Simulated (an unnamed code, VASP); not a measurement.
# SbPd in VASP and in the unnamed code

```xyz
2
Lattice="0.0000 2.7315 2.7315 2.7315 0.0000 2.7315 2.7315 2.7315 0.0000" Properties=species:S:1:pos:R:3 pbc="T T T"
Pd    2.7315    2.7315    2.7315
Sb    0.0000    0.0000    0.0000
```

Alike in both runs: task single point; functional RPBE; k mesh 10 × 10 × 10; no spin polarisation.

|  | VASP | unnamed code |
| --- | --- | --- |
| version | VASP 6.6.1 | unnamed code |
| potentials or method | VASP PAW PBE potentials, release 64 (Pd, Sb) | scalar-relativistic, plane waves, PAW |
| plane-wave cutoff (eV) | 500 | 420 |
| occupations | methfessel-paxton of order 1, width 0.01 eV | cold, width 0.01 eV |
| valence electrons in the cell | 15 | 33 |

The unnamed code gave:

```
gap on the k mesh at the Fermi level (eV) : none
pressure (GPa)                            : 8.0
```

**Question.** Which values does VASP return?

**Answer.** gap on the k mesh at the Fermi level (eV): none; pressure (GPa): 7.7.

VASP's potentials were made for PBE, not for RPBE. A gap of «none» marks a metal or a gap that the smearing closes. VASP's potentials hold 15 valence electrons a cell and the unnamed code's 33, so a difference there can come from the potentials and not from the codes. The unnamed code's warnings: stability check not made.

Spin-orbit coupling is off throughout.

Cost of the runs:

- unnamed code: 1.5 s of wall time on 4 threads of an Arm Neoverse N1, started by `dft run input.yaml --threads 4 --pin off --max-ram 4096MiB --backend cpu --events-out ev --progress --plain --runs-dir out`.

Each time is that of a single run on a shared host, so it is rough. A run may also have computed things that aren't shown. The unnamed code was a development build.
